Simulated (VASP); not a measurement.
# CdPt2N2 (P1) in VASP: single point with PBE

Aim: the single point of CdPt2N2 with PBE.

Program: VASP 6.6.1. These are calculated values, not measurements. Logs are shortened: lines on timing, memory, paths and dates and some standing lists are left out, and cuts for length are marked.

## 1. The cell of the first run

The typed cell holds 5 atoms: a = 3.636 Å, b = 5.209 Å, c = 5.371 Å, α = 88.90°, β = 88.96°, γ = 88.12°.

## 2. Single point, PBE

File INCAR:

```
SYSTEM = CdPt2N2
PREC = Accurate
ENCUT = 520
EDIFF = 1E-6
ISMEAR = 1
SIGMA = 0.15
LREAL = .False.
LASPH = .True.
NELM = 100
ALGO = Normal
ISIF = 2
LWAVE = .False.
LCHARG = .False.
GGA = PE
NBANDS = 29
```

File KPOINTS:

```
Automatic mesh
0
Gamma
  4 3 3
  0 0 0
```

File POSCAR:

```
CdPt2N2
1.0
   -3.6352910000     -0.0182680000      0.0649590000
   -0.0862100000     -3.6470270000      3.7176190000
   -0.0479660000      3.7614280000      3.8335690000
Cd N Pt
1 2 2
Direct
    0.0120628933      0.9874546685      0.9758246608
    0.0676394776      0.7246149543      0.2411658393
    0.0514128414      0.2770063205      0.7271118149
    0.5046340006      0.2058556999      0.2128119825
    0.4892130395      0.7580491149      0.7767966137
```

Potentials or basis: VASP PAW PBE potentials, release 64 (Cd, N, Pt).

Launch:

```console
$ cat potpaw_PBE.64/Cd/POTCAR potpaw_PBE.64/N/POTCAR potpaw_PBE.64/Pt/POTCAR > POTCAR
$ mpirun -np 1 vasp_std > vasp.out
```

OUTCAR:

```text
SYSTEM = CdPt2N2
   PREC = Accurate
   ENCUT = 520
   EDIFF = 1E-6
   ISMEAR = 1
   LREAL = .False.
   LASPH = .True.
   NELM = 100
   ISIF = 2
   GGA = PE

 ion  position               nearest neighbor table
   1  0.012  0.987  0.976-   2 1.97   3 2.00   5 2.33   4 2.48   4 2.53   5 2.54
   2  0.068  0.725  0.241-   1 1.97
   3  0.051  0.277  0.727-   1 2.00
   4  0.505  0.206  0.213-   1 2.48   1 2.53   5 3.34
   5  0.489  0.758  0.777-   1 2.33   1 2.54   4 3.34

  LATTYP: Found a triclinic cell.
 ALAT       =     3.6359172221
 B/A-ratio  =     2.4215851400
 C/A-ratio  =     2.3373633755
 COS(alpha) =     0.0013883136
 COS(beta)  =     0.4594249250
 COS(gamma) =     0.8064908984

  Lattice vectors:

 A1 = (   3.6352910000,   0.0182680000,  -0.0649590000)
 A2 = (   7.1843720000,  -3.6104910000,   3.5877010000)
 A3 = (   3.7694670000,  -0.0961330000,  -7.6161470000)

Analysis of symmetry for initial positions (statically):
=====================================================================
 Subroutine PRICEL returns:
 Original cell was already a primitive cell.

 Routine SETGRP: Setting up the symmetry group for a
 triclinic supercell.

 Subroutine GETGRP returns: Found  1 space group operations
 (whereof  1 operations were pure point group operations)
 out of a pool of  2 trial point group operations.

The static configuration has the point symmetry C_1 .

Analysis of symmetry for dynamics (positions and initial velocities):
=====================================================================
 Subroutine PRICEL returns:
 Original cell was already a primitive cell.

 Routine SETGRP: Setting up the symmetry group for a
 triclinic supercell.

 Subroutine GETGRP returns: Found  1 space group operations
 (whereof  1 operations were pure point group operations)
 out of a pool of  2 trial point group operations.

The dynamic configuration has the point symmetry C_1 .

 Subroutine INISYM returns: Found  1 space group operations
 (whereof  1 operations are pure point group operations),
 and found     1 'primitive' translations

----------------------------------------------------------------------------------------

                                     Primitive cell

  volume of cell :     101.6246

  direct lattice vectors                    reciprocal lattice vectors
    -3.635291000 -0.018268000  0.064959000    -0.275176444  0.001497400 -0.004912257
    -0.086210000 -3.647027000  3.717619000     0.003093447 -0.137102908  0.134561578
    -0.047966000  3.761428000  3.833569000     0.001662922  0.132930724  0.130445132

  length of vectors
     3.635917222  5.208543859  5.370930330     0.275224359  0.192129110  0.186250571

  position of ions in fractional coordinates (direct lattice)
     0.012062893  0.987454668  0.975824661
     0.067639478  0.724614954  0.241165839
     0.051412841  0.277006320  0.727111815
     0.504634001  0.205855700  0.212811982
     0.489213040  0.758049115  0.776796614

  ion indices of the primitive-cell ions
   primitive index   ion index
                 1           1
                 2           2
                 3           3
                 4           4
                 5           5

----------------------------------------------------------------------------------------

 KPOINTS: Automatic mesh

Automatic generation of k-mesh.
 Grid dimensions read from file:
 generate k-points for:    4    3    3

 Generating k-lattice:

  Cartesian coordinates                     Fractional coordinates (reciprocal lattice)
    -0.068794111  0.000374350 -0.001228064     0.250000000  0.000000000  0.000000000
     0.001031149 -0.045700969  0.044853859     0.000000000  0.333333333 -0.000000000
     0.000554307  0.044310241  0.043481711     0.000000000 -0.000000000  0.333333333

  Length of vectors
     0.068806090  0.064043037  0.062083524

  Shift w.r.t. Gamma in fractional coordinates (k-lattice)
     0.000000000  0.000000000  0.000000000

 Subroutine IBZKPT returns following result:
 ===========================================

 Found     19 irreducible k-points:

 Following reciprocal coordinates:
            Coordinates               Weight
  0.000000  0.000000  0.000000      1.000000
  0.250000 -0.000000  0.000000      2.000000
  0.500000 -0.000000  0.000000      1.000000
 -0.000000  0.333333 -0.000000      2.000000
  0.250000  0.333333 -0.000000      2.000000
  0.500000  0.333333 -0.000000      2.000000
[... 11 lines left out ...]
  0.500000 -0.333333  0.333333      2.000000
 -0.250000 -0.333333  0.333333      2.000000
   k-points           NKPTS =     19   k-points in BZ     NKDIM =     19   number of bands    NBANDS=     29
   number of dos      NEDOS =    301   number of ions     NIONS =      5
   total plane-waves  NPLWV =  44800
   dimension x,y,z NGX =    28 NGY =   40 NGZ =   40
   dimension x,y,z NGXF=    56 NGYF=   80 NGZF=   80
   ions per type =               1   2   2
   NGX,Y,Z   is equivalent  to a cutoff of  12.80, 12.77, 12.38 a.u.
   NGXF,Y,Z  is equivalent  to a cutoff of  25.61, 25.53, 24.76 a.u.
 SYSTEM =  CdPt2N2
   PREC   = accura    normal or accurate (medium, high low for compatibility)
   ISTART =      0    job   : 0-new  1-cont  2-samecut
   ICHARG =      2    charge: 1-file 2-atom 10-const
   ISPIN  =      1    spin polarized calculation?
   LNONCOLLINEAR =      F non collinear calculations
   LSORBIT =      F    spin-orbit coupling
   LASPH  =      T    aspherical Exc in radial PAW
   ENCUT  =  520.0 eV  38.22 Ry    6.18 a.u.   6.76  9.68  9.99*2*pi/ulx,y,z
   NELM   =    100;   NELMIN=  2; NELMDL= -5     # of ELM steps
   EDIFF  = 0.1E-05   stopping-criterion for ELM
   LREAL  =      F    real-space projection
   EDIFFG = 0.1E-04   stopping-criterion for IOM
   NSW    =      0    number of steps for IOM
   IBRION =     -1    ionic relax: 0-MD 1-quasi-New 2-CG
   NFREE  =      0    steps in history (QN), initial steepest desc. (CG)
   ISIF   =      2    stress and relaxation
   ISYM   =      2    0-nonsym 1-usesym 2-fastsym
   POTIM  = 0.5000    time-step for ionic-motion
   TEBEG  =    0.0;   TEEND  =   0.0 temperature during run
   PSTRESS=    0.0 pullay stress
   NELECT =      42.0000    total number of electrons
   NUPDOWN=      -1.0000    fix difference up-down
   EMIN   =  10.00;   EMAX   =-10.00  energy-range for DOS
   EFERMI =   0.00;   METHOD = LEGACY
   ISMEAR =     1;   SIGMA  =   0.15  broadening in eV -4-tet -1-fermi 0-gaus
   EFERMI_NEDOS =   21; number of points for ismear=-14 and -15
   IALGO  =     38    algorithm
   IMIX   =      4    mixing-type and parameters
     AMIX     =   0.40;   BMIX     =  1.00
     AMIX_MAG =   1.60;   BMIX_MAG =  1.00
  volume/ion in A,a.u.               =      20.32       137.16
  Fermi-wavevector in a.u.,A,eV,Ry     =   1.219434  2.304396 20.232132  1.487020
  Thomas-Fermi vector in A             =   2.354686
   LORBIT       =      0    0 simple, 1 ext, 2 COOP (PROOUT), +10 PAW based schemes
   GGA     = PE    functional components
   LHFCALC =     F    Hartree Fock is set to
   AEXX    =    0.0000 exact exchange contribution
   IVDW    =     0    specifies the selected vdW correction
   LEPSILON=     F    determine dielectric tensor
   LRPA    =     F    only Hartree local field effects (RPA)
 non-spin polarized calculation
 Methfessel and Paxton  Order N= 1 SIGMA  =   0.15
  energy-cutoff  :      520.00
  volume of cell :      101.62
 maximum number of plane-waves:      2757
   NGX = 13   NGY = 19   NGZ = 19

 number of electron      41.9999999 magnetization

 Free energy of the ion-electron system (eV)
  ---------------------------------------------------
  ext. energy  EPLUGINS =         0.00000000
  ---------------------------------------------------
  free energy    TOTEN  =       -14.55566816 eV

  energy without entropy =      -14.55356103  energy(sigma->0) =      -14.55496578

 E-fermi :   1.7768     XC(G=0):  -9.9060

 val. band max:        1.7736663322   @ k =   0.2500   0.3333   0.3333
 cond. band min:       1.7813059525   @ k =   0.5000   0.3333  -0.0000
 fundamental gap:      0.0076396203
 Fermi energy:         1.7768008262

 k-point     1 :       0.0000    0.0000    0.0000
  band No.  band energies     occupation
      1     -11.9460      2.00000
      2     -10.7750      2.00000
      3      -7.3039      2.00000
      4      -7.0996      2.00000
      5      -6.8073      2.00000
      6      -6.7745      2.00000
[... 21 lines left out ...]
     28      10.6496      0.00000
     29      10.8145      0.00000

 k-point     2 :       0.2500   -0.0000    0.0000
  band No.  band energies     occupation
      1     -11.8702      2.00000
      2     -10.7035      2.00000
      3      -7.2562      2.00000
      4      -6.8432      2.00000
      5      -6.7978      2.00000
      6      -6.6681      2.00000
[... 21 lines left out ...]
     28       7.9207      0.00000
     29       9.9917      0.00000

 k-point     3 :       0.5000   -0.0000    0.0000
  band No.  band energies     occupation
      1     -11.7935      2.00000
      2     -10.6285      2.00000
      3      -7.2116      2.00000
      4      -6.9096      2.00000
      5      -6.7254      2.00000
      6      -6.5008      2.00000
[... 21 lines left out ...]
     28       6.5200      0.00000
     29       7.2541      0.00000

 k-point     4 :      -0.0000    0.3333   -0.0000
  band No.  band energies     occupation
      1     -11.8579      2.00000
      2     -10.8765      2.00000
      3      -7.2828      2.00000
      4      -7.0850      2.00000
      5      -6.7789      2.00000
      6      -6.6622      2.00000
[... 437 lines left out ...]
     28       8.4379      0.00000
     29       8.9382      0.00000

 k-point    18 :       0.5000   -0.3333    0.3333
  band No.  band energies     occupation
      1     -11.7091      2.00000
      2     -10.7610      2.00000
      3      -7.2216      2.00000
      4      -6.8908      2.00000
      5      -6.6947      2.00000
      6      -6.4726      2.00000
[... 21 lines left out ...]
     28       7.4198      0.00000
     29       9.0274      0.00000

 k-point    19 :      -0.2500   -0.3333    0.3333
  band No.  band energies     occupation
      1     -11.7660      2.00000
      2     -10.8332      2.00000
      3      -7.2579      2.00000
      4      -6.8249      2.00000
      5      -6.7897      2.00000
      6      -6.6558      2.00000
[... 21 lines left out ...]
     28       8.4470      0.00000
     29       8.9140      0.00000

------------------------ aborting loop because EDIFF is reached ----------------------------------------

  FORCE on cell =-STRESS in cart. coord.  units (eV):
  Direction    XX          YY          ZZ          XY          YZ          ZX
  --------------------------------------------------------------------------------------
  -------------------------------------------------------------------------------------
  Total        6.0209152     -2.4261293      2.5532739     -0.6685648      0.7142304      3.9921626
  in kB       94.9236436    -38.2495060     40.2540231    -10.5403585     11.2603070     62.9390397
  external PRESSURE =      32.3093869 kB  Pullay stress =       0.0000000 kB

 VOLUME and BASIS-vectors are now :
 -----------------------------------------------------------------------------
  energy-cutoff  :      520.00
  volume of cell :      101.62
      direct lattice vectors                 reciprocal lattice vectors
    -3.635291000 -0.018268000  0.064959000    -0.275176444  0.001497400 -0.004912257
    -0.086210000 -3.647027000  3.717619000     0.003093447 -0.137102908  0.134561578
    -0.047966000  3.761428000  3.833569000     0.001662922  0.132930724  0.130445132

 POSITION                                       TOTAL-FORCE (eV/Angst)
 -----------------------------------------------------------------------------------
     -0.17579      0.06900      7.41265         2.379792     -1.190999      1.631640
     -0.31993     -1.73680      3.62276        -0.719716      2.040851     -0.078256
     -0.24566      1.72379      3.82058        -0.380601     -2.029699      0.297462
     -1.86245      0.04050      1.61390         0.727148      0.248184      2.992259
     -1.88104      0.14830      5.82782        -2.006623      0.931663     -4.843105
 -----------------------------------------------------------------------------------
    total drift:                                0.000453      0.000118     -0.000150

  FREE ENERGIE OF THE ION-ELECTRON SYSTEM (eV)
  ---------------------------------------------------
  free  energy   TOTEN  =       -14.5556681615 eV

  energy  without entropy=      -14.5535610279  energy(sigma->0) =      -14.55496578
```

Wall time 34 s (1 thread of Intel Xeon Platinum 8488C (Sapphire Rapids), shared host); peak memory 0.23 GiB.

What came out:

| Property | Result |
| --- | --- |
| Free energy | -14.5557 eV |
| Pressure | 3.2 GPa |
| Largest force | 5.324 eV/Å |
| Band gap on the k mesh | zero (bands 21 and 22 overlap by 0.73 eV) |

Forces on the atoms (eV/Å):
```
Cd   2.380 -1.191  1.632
N   -0.720  2.041 -0.078
N   -0.381 -2.030  0.297
Pt   0.727  0.248  2.992
Pt  -2.007  0.932 -4.843
```

Caveat: the k points lie up to 0.43 Å⁻¹ apart, too coarse for converged energies and pressures of a metal; spin-orbit coupling is left out, which moves the levels of the heavy elements; forces of over 1 eV/Å act on the atoms, so gaps and moduli don't describe the material at rest.
